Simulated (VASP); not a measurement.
# CsTl3Au3 (Pm-3m) in VASP: notebook

The runs below take CsTl3Au3 through single point, relaxation of cell and atoms, with PBE.

Everything below comes from runs of VASP 6.6.1. Logs are shortened: lines on timing, memory, paths and dates and some standing lists are left out, and cuts for length are marked.

## (1) The cell of the first run

It takes space group Pm-3m (No. 221, cubic). Conventional cell: a = 6.277 Å, b = 6.277 Å, c = 6.277 Å, α = 90.00°, β = 90.00°, γ = 90.00°. Within 4.1 Å of Cs (site symmetry m-3m) lie 6 Tl at 3.14 Å. Tl (site symmetry 4/mmm) has 2 Cs at 3.14 Å and 4 Au at 3.14 Å within 4.1 Å. Within 4.1 Å of Au (site symmetry 4/mmm) lie 4 Tl at 3.14 Å.

The cell was generated, and may not be a known phase.

## (2) Single point, PBE

INCAR

```
SYSTEM = CsTl3Au3
  PREC = Accurate
  ENCUT = 520
  EDIFF = 1E-7
  ISMEAR = 0
  SIGMA = 0.1
  LREAL = .False.
  LASPH = .True.
  NELM = 80
  ALGO = Fast
  ISIF = 2
  LWAVE = .False.
  LCHARG = .False.
  GGA = PE
  NBANDS = 50
```

KPOINTS

```
regular mesh
0
Gamma
  6 6 6
  0 0 0
```

POSCAR

```
CsTl3Au3
1.0
    6.2771151674      0.0000000000      0.0000000000
    0.0000000000      6.2771151674      0.0000000000
    0.0000000000      0.0000000000      6.2771151674
Cs Tl Au
1 3 3
Direct
    0.5000000000      0.5000000000      0.5000000000
    0.0000000000      0.5000000000      0.5000000000
    0.5000000000      0.5000000000      0.0000000000
    0.5000000000      0.0000000000      0.5000000000
    0.0000000000      0.5000000000      0.0000000000
    0.5000000000      0.0000000000      0.0000000000
    0.0000000000      0.0000000000      0.5000000000
```

Potentials or basis: VASP PAW PBE potentials, release 64 (Cs_sv, Tl_d, Au).

Run with:

```bash
> cat potpaw_PBE.64/Cs_sv/POTCAR potpaw_PBE.64/Tl_d/POTCAR potpaw_PBE.64/Au/POTCAR > POTCAR
> mpirun -np 1 vasp_std > vasp.out
```

OUTCAR:

```text
SYSTEM = CsTl3Au3
   PREC = Accurate
   ENCUT = 520
   EDIFF = 1E-7
   ISMEAR = 0
   LREAL = .False.
   LASPH = .True.
   NELM = 80
   ISIF = 2
   GGA = PE

 ion  position               nearest neighbor table
   1  0.500  0.500  0.500-   2 3.14   3 3.14   4 3.14   3 3.14   4 3.14   2 3.14
   2  0.000  0.500  0.500-   1 3.14   5 3.14   7 3.14   5 3.14   7 3.14   1 3.14
   3  0.500  0.500  0.000-   1 3.14   5 3.14   6 3.14   1 3.14   6 3.14   5 3.14
   4  0.500  0.000  0.500-   1 3.14   6 3.14   7 3.14   6 3.14   1 3.14   7 3.14
   5  0.000  0.500  0.000-   2 3.14   3 3.14   2 3.14   3 3.14
   6  0.500  0.000  0.000-   3 3.14   4 3.14   4 3.14   3 3.14
   7  0.000  0.000  0.500-   2 3.14   4 3.14   2 3.14   4 3.14

  LATTYP: Found a simple cubic cell.
 ALAT       =     6.2771151674

  Lattice vectors:

 A1 = (   6.2771151674,   0.0000000000,   0.0000000000)
 A2 = (   0.0000000000,   6.2771151674,   0.0000000000)
 A3 = (   0.0000000000,   0.0000000000,   6.2771151674)

Analysis of symmetry for initial positions (statically):
=====================================================================
 Subroutine PRICEL returns:
 Original cell was already a primitive cell.

 Routine SETGRP: Setting up the symmetry group for a
 simple cubic supercell.

 Subroutine GETGRP returns: Found 48 space group operations
 (whereof 48 operations were pure point group operations)
 out of a pool of 48 trial point group operations.

The static configuration has the point symmetry O_h .

Analysis of symmetry for dynamics (positions and initial velocities):
=====================================================================
 Subroutine PRICEL returns:
 Original cell was already a primitive cell.

 Routine SETGRP: Setting up the symmetry group for a
 simple cubic supercell.

 Subroutine GETGRP returns: Found 48 space group operations
 (whereof 48 operations were pure point group operations)
 out of a pool of 48 trial point group operations.

The dynamic configuration has the point symmetry O_h .

 Subroutine INISYM returns: Found 48 space group operations
 (whereof 48 operations are pure point group operations),
 and found     1 'primitive' translations

----------------------------------------------------------------------------------------

                                     Primitive cell

  volume of cell :     247.3320

  direct lattice vectors                    reciprocal lattice vectors
     6.277115167  0.000000000  0.000000000     0.159308850  0.000000000  0.000000000
     0.000000000  6.277115167  0.000000000     0.000000000  0.159308850  0.000000000
     0.000000000  0.000000000  6.277115167     0.000000000  0.000000000  0.159308850

  length of vectors
     6.277115167  6.277115167  6.277115167     0.159308850  0.159308850  0.159308850

  position of ions in fractional coordinates (direct lattice)
     0.500000000  0.500000000  0.500000000
     0.000000000  0.500000000  0.500000000
     0.500000000  0.500000000  0.000000000
     0.500000000  0.000000000  0.500000000
     0.000000000  0.500000000  0.000000000
     0.500000000  0.000000000  0.000000000
     0.000000000  0.000000000  0.500000000

  ion indices of the primitive-cell ions
   primitive index   ion index
                 1           1
                 2           2
                 3           3
                 4           4
                 5           5
                 6           6
                 7           7

----------------------------------------------------------------------------------------

 KPOINTS: regular mesh

Automatic generation of k-mesh.
 Grid dimensions read from file:
 generate k-points for:    6    6    6

 Generating k-lattice:

  Cartesian coordinates                     Fractional coordinates (reciprocal lattice)
     0.026551475  0.000000000  0.000000000     0.166666667  0.000000000  0.000000000
     0.000000000  0.026551475  0.000000000     0.000000000  0.166666667  0.000000000
     0.000000000  0.000000000  0.026551475     0.000000000  0.000000000  0.166666667

  Length of vectors
     0.026551475  0.026551475  0.026551475

  Shift w.r.t. Gamma in fractional coordinates (k-lattice)
     0.000000000  0.000000000  0.000000000

 Subroutine IBZKPT returns following result:
 ===========================================

 Found     20 irreducible k-points:

 Following reciprocal coordinates:
            Coordinates               Weight
  0.000000  0.000000  0.000000      1.000000
  0.166667  0.000000  0.000000      6.000000
  0.333333  0.000000  0.000000      6.000000
  0.500000  0.000000  0.000000      3.000000
  0.166667  0.166667  0.000000     12.000000
  0.333333  0.166667  0.000000     24.000000
[... 12 lines left out ...]
  0.500000  0.500000  0.333333      6.000000
  0.500000  0.500000  0.500000      1.000000
   k-points           NKPTS =     20   k-points in BZ     NKDIM =     20   number of bands    NBANDS=     50
   number of dos      NEDOS =    301   number of ions     NIONS =      7
   total plane-waves  NPLWV = 110592
   dimension x,y,z NGX =    48 NGY =   48 NGZ =   48
   dimension x,y,z NGXF=    96 NGYF=   96 NGZF=   96
   ions per type =               1   3   3
   NGX,Y,Z   is equivalent  to a cutoff of  12.71, 12.71, 12.71 a.u.
   NGXF,Y,Z  is equivalent  to a cutoff of  25.43, 25.43, 25.43 a.u.
 SYSTEM =  CsTl3Au3
   PREC   = accura    normal or accurate (medium, high low for compatibility)
   ISTART =      0    job   : 0-new  1-cont  2-samecut
   ICHARG =      2    charge: 1-file 2-atom 10-const
   ISPIN  =      1    spin polarized calculation?
   LNONCOLLINEAR =      F non collinear calculations
   LSORBIT =      F    spin-orbit coupling
   LASPH  =      T    aspherical Exc in radial PAW
   ENCUT  =  520.0 eV  38.22 Ry    6.18 a.u.  11.67 11.67 11.67*2*pi/ulx,y,z
   NELM   =     80;   NELMIN=  2; NELMDL= -5     # of ELM steps
   EDIFF  = 0.1E-06   stopping-criterion for ELM
   LREAL  =      F    real-space projection
   EDIFFG = 0.1E-05   stopping-criterion for IOM
   NSW    =      0    number of steps for IOM
   IBRION =     -1    ionic relax: 0-MD 1-quasi-New 2-CG
   NFREE  =      0    steps in history (QN), initial steepest desc. (CG)
   ISIF   =      2    stress and relaxation
   ISYM   =      2    0-nonsym 1-usesym 2-fastsym
   POTIM  = 0.5000    time-step for ionic-motion
   TEBEG  =    0.0;   TEEND  =   0.0 temperature during run
   PSTRESS=    0.0 pullay stress
   NELECT =      81.0000    total number of electrons
   NUPDOWN=      -1.0000    fix difference up-down
   EMIN   =  10.00;   EMAX   =-10.00  energy-range for DOS
   EFERMI =   0.00;   METHOD = LEGACY
   ISMEAR =     0;   SIGMA  =   0.10  broadening in eV -4-tet -1-fermi 0-gaus
   EFERMI_NEDOS =   21; number of points for ismear=-14 and -15
   IALGO  =     68    algorithm
   IMIX   =      4    mixing-type and parameters
     AMIX     =   0.40;   BMIX     =  1.00
     AMIX_MAG =   1.60;   BMIX_MAG =  1.00
  volume/ion in A,a.u.               =      35.33       238.44
  Fermi-wavevector in a.u.,A,eV,Ry     =   1.128435  2.132432 17.325179  1.273365
  Thomas-Fermi vector in A             =   2.265125
   LORBIT       =      0    0 simple, 1 ext, 2 COOP (PROOUT), +10 PAW based schemes
   GGA     = PE    functional components
   LHFCALC =     F    Hartree Fock is set to
   AEXX    =    0.0000 exact exchange contribution
   IVDW    =     0    specifies the selected vdW correction
   LEPSILON=     F    determine dielectric tensor
   LRPA    =     F    only Hartree local field effects (RPA)
 non-spin polarized calculation
 RMM-DIIS sequential band-by-band and
 Gauss-broadening in eV      SIGMA  =   0.10
  energy-cutoff  :      520.00
  volume of cell :      247.33
 maximum number of plane-waves:      6704
 NGX is ok and might be reduce to    48

 number of electron      80.9999991 magnetization

 Free energy of the ion-electron system (eV)
  ---------------------------------------------------
  ext. energy  EPLUGINS =         0.00000000
  ---------------------------------------------------
  free energy    TOTEN  =       -13.77951349 eV

  energy without entropy =      -13.76034791  energy(sigma->0) =      -13.76993070

 E-fermi :   3.5291     XC(G=0):  -8.8003

 val. band max:        3.5123381048   @ k =   0.5000   0.1667   0.0000
 cond. band min:       3.5475882357   @ k =   0.3333   0.0000   0.0000
 fundamental gap:      0.0352501309
 Fermi energy:         3.5291333328

 k-point     1 :       0.0000    0.0000    0.0000
  band No.  band energies     occupation
      1     -20.0736      2.00000
      2      -8.6503      2.00000
      3      -8.6503      2.00000
      4      -8.5480      2.00000
      5      -8.4954      2.00000
      6      -8.4954      2.00000
[... 42 lines left out ...]
     49       6.9330      0.00000
     50       7.1274      0.00000

 k-point     2 :       0.1667    0.0000    0.0000
  band No.  band energies     occupation
      1     -20.0712      2.00000
      2      -8.7686      2.00000
      3      -8.6490      2.00000
      4      -8.5718      2.00000
      5      -8.4952      2.00000
      6      -8.4931      2.00000
[... 42 lines left out ...]
     49       6.9041      0.00000
     50       6.9075      0.00000

 k-point     3 :       0.3333    0.0000    0.0000
  band No.  band energies     occupation
      1     -20.0664      2.00000
      2      -8.9943      2.00000
      3      -8.6467      2.00000
      4      -8.5763      2.00000
      5      -8.4948      2.00000
      6      -8.4867      2.00000
[... 42 lines left out ...]
     49       7.0272      0.00000
     50       7.6266      0.00000

 k-point     4 :       0.5000    0.0000    0.0000
  band No.  band energies     occupation
      1     -20.0640      2.00000
      2      -9.0927      2.00000
      3      -8.6456      2.00000
      4      -8.5760      2.00000
      5      -8.4946      2.00000
      6      -8.4814      2.00000
[... 787 lines left out ...]
 k-point    19 :       0.5000    0.5000    0.3333
  band No.  band energies     occupation
      1     -20.0471      2.00000
      2      -9.1289      2.00000
      3      -9.1289      2.00000
      4      -9.0354      2.00000
      5      -8.4517      2.00000
      6      -8.4450      2.00000
[... 42 lines left out ...]
     49       7.7142      0.00000
     50       8.2162      0.00000

 k-point    20 :       0.5000    0.5000    0.5000
  band No.  band energies     occupation
      1     -20.0447      2.00000
      2      -9.1341      2.00000
      3      -9.1341      2.00000
      4      -9.1341      2.00000
      5      -8.4465      2.00000
      6      -8.4465      2.00000
[... 42 lines left out ...]
     49       8.4314      0.00000
     50       8.7015      0.00000

------------------------ aborting loop because EDIFF is reached ----------------------------------------

  FORCE on cell =-STRESS in cart. coord.  units (eV):
  Direction    XX          YY          ZZ          XY          YZ          ZX
  --------------------------------------------------------------------------------------
  -------------------------------------------------------------------------------------
  Total        0.0591984      0.0591984      0.0591984     -0.0000000      0.0000000     -0.0000000
  in kB        0.3834776      0.3834776      0.3834776     -0.0000000      0.0000000     -0.0000000
  external PRESSURE =       0.3834776 kB  Pullay stress =       0.0000000 kB

 VOLUME and BASIS-vectors are now :
 -----------------------------------------------------------------------------
  energy-cutoff  :      520.00
  volume of cell :      247.33
      direct lattice vectors                 reciprocal lattice vectors
     6.277115167  0.000000000  0.000000000     0.159308850  0.000000000  0.000000000
     0.000000000  6.277115167  0.000000000     0.000000000  0.159308850  0.000000000
     0.000000000  0.000000000  6.277115167     0.000000000  0.000000000  0.159308850

 POSITION                                       TOTAL-FORCE (eV/Angst)
 -----------------------------------------------------------------------------------
      3.13856      3.13856      3.13856         0.000000      0.000000      0.000000
      0.00000      3.13856      3.13856         0.000000      0.000000      0.000000
      3.13856      3.13856      0.00000         0.000000      0.000000      0.000000
      3.13856      0.00000      3.13856         0.000000      0.000000      0.000000
      0.00000      3.13856      0.00000         0.000000      0.000000      0.000000
      3.13856      0.00000      0.00000         0.000000      0.000000      0.000000
      0.00000      0.00000      3.13856         0.000000      0.000000      0.000000
 -----------------------------------------------------------------------------------
    total drift:                                0.000000      0.000000      0.000000

  FREE ENERGIE OF THE ION-ELECTRON SYSTEM (eV)
  ---------------------------------------------------
  free  energy   TOTEN  =       -13.7795134887 eV

  energy  without entropy=      -13.7603479149  energy(sigma->0) =      -13.76993070
```

Run time: 3.4 min. Hardware: 1 thread of Intel Xeon Platinum 8259CL at 2.50GHz (Skylake/Cascade Lake), shared host; peak memory 0.46 GiB.

Results:

| Property | Result |
| --- | --- |
| Free energy | -13.7795 eV |
| Pressure | 0.0 GPa |
| Band gap on the k mesh | zero (an odd number of electrons rules out a gap without spin polarisation) |

Levels at points of the mesh, in eV from the Fermi level:
| k point | band 36 | band 37 | band 38 | band 39 | band 40 | band 41 | band 42 | band 43 | band 44 | band 45 |
| --- | --- | --- | --- | --- | --- | --- | --- | --- | --- | --- |
| (0.00, 0.00, 0.00) | -2.20 | -2.20 | -0.44 | -0.44 | -0.44 | 0.03 | 0.03 | 0.25 | 0.88 | 0.88 |
| (0.50, 0.00, 0.00) | -2.57 | -2.50 | -1.39 | -0.80 | -0.28 | -0.28 | -0.17 | 0.09 | 0.43 | 0.43 |
| (0.50, 0.50, 0.00) | -2.47 | -2.47 | -2.44 | -1.07 | -1.07 | 0.03 | 0.03 | 0.04 | 0.27 | 3.00 |
| (0.50, 0.50, 0.50) | -2.71 | -2.71 | -2.07 | -2.07 | -2.07 | 0.13 | 0.52 | 0.52 | 1.43 | 3.34 |

Caveat: spin-orbit coupling is left out, which moves the levels of the heavy elements.

## (3) Relaxation of cell and atoms, PBE

INCAR

```
  PREC = Accurate
  ENCUT = 600
  EDIFF = 1E-6
  ISMEAR = 0
  SIGMA = 0.1
  LREAL = F
  LASPH = T
  NELM = 60
  ALGO = Fast
  ISIF = 3
  LWAVE = F
  LCHARG = F
  GGA = PE
  IBRION = 2
  NSW = 100
  EDIFFG = -0.01
```

KPOINTS

```
Automatic mesh
0
Gamma
  6 6 6
```

POSCAR is that of step 2.

Potentials or basis: VASP PAW PBE potentials, release 64 (Cs_sv, Tl_d, Au).

Run with:

```bash
> cat potpaw_PBE.64/Cs_sv/POTCAR potpaw_PBE.64/Tl_d/POTCAR potpaw_PBE.64/Au/POTCAR > POTCAR
> mpirun -np 1 vasp_std > vasp.out
```

It took 11 min on 1 thread of Intel Xeon Platinum 8259CL at 2.50GHz (Skylake/Cascade Lake), shared host; peak memory 0.54 GiB.

The run converged. Its results:

- Free energy: -13.7794 eV
- Relaxed volume: 35.58 Å³/atom
- Relaxed cell: a = 6.292 Å, b = 6.292 Å, c = 6.292 Å, α = 90.00°, β = 90.00°, γ = 90.00°
- Space group after relaxing (to 0.1 Å): Pm-3m (No. 221)
- Energy gained by relaxing: 0.0 meV/atom
- Ionic steps: 3
- Pressure after relaxing: 0.0 GPa
- Band gap on the k mesh: zero (an odd number of electrons rules out a gap without spin polarisation)

The path:
| step | energy change (eV) | largest force (eV/Å) | pressure (GPa) | volume (Å³) |
| --- | --- | --- | --- | --- |
| 1 | 0.0000 | 0.0000 | 0.08 | 247.33 |
| 2 | -0.0002 | 0.0000 | 0.05 | 247.98 |
| 3 | -0.0003 | 0.0000 | 0.00 | 249.05 |

Final structure:
```yaml
crystal:
  lattice:
    - [6.29158, 0.00000, 0.00000]
    - [0.00000, 6.29158, 0.00000]
    - [0.00000, 0.00000, 6.29158]
  atoms:
    - { symbol: Cs, position: [0.50000, 0.50000, 0.50000] }
    - { symbol: Tl, position: [0.00000, 0.50000, 0.50000] }
    - { symbol: Tl, position: [0.50000, 0.50000, 0.00000] }
    - { symbol: Tl, position: [0.50000, 0.00000, 0.50000] }
    - { symbol: Au, position: [0.00000, 0.50000, 0.00000] }
    - { symbol: Au, position: [0.50000, 0.00000, 0.00000] }
    - { symbol: Au, position: [0.00000, 0.00000, 0.50000] }
```

Levels at points of the mesh, in eV from the Fermi level:
```csv
k point,band 36,band 37,band 38,band 39,band 40,band 41,band 42,band 43,band 44,band 45
"(0.00, 0.00, 0.00)",-2.20,-2.20,-0.43,-0.43,-0.43,0.01,0.01,0.23,0.89,0.89
"(0.50, 0.00, 0.00)",-2.55,-2.49,-1.39,-0.81,-0.27,-0.27,-0.17,0.08,0.44,0.44
"(0.50, 0.50, 0.00)",-2.46,-2.46,-2.42,-1.07,-1.07,0.03,0.04,0.04,0.28,3.00
"(0.50, 0.50, 0.50)",-2.69,-2.69,-2.06,-2.06,-2.06,0.11,0.52,0.52,1.45,3.33
```

Caveat: spin-orbit coupling is left out, which moves the levels of the heavy elements.

The gap in the log of VASP goes by the Fermi energy; the results here count the filled bands.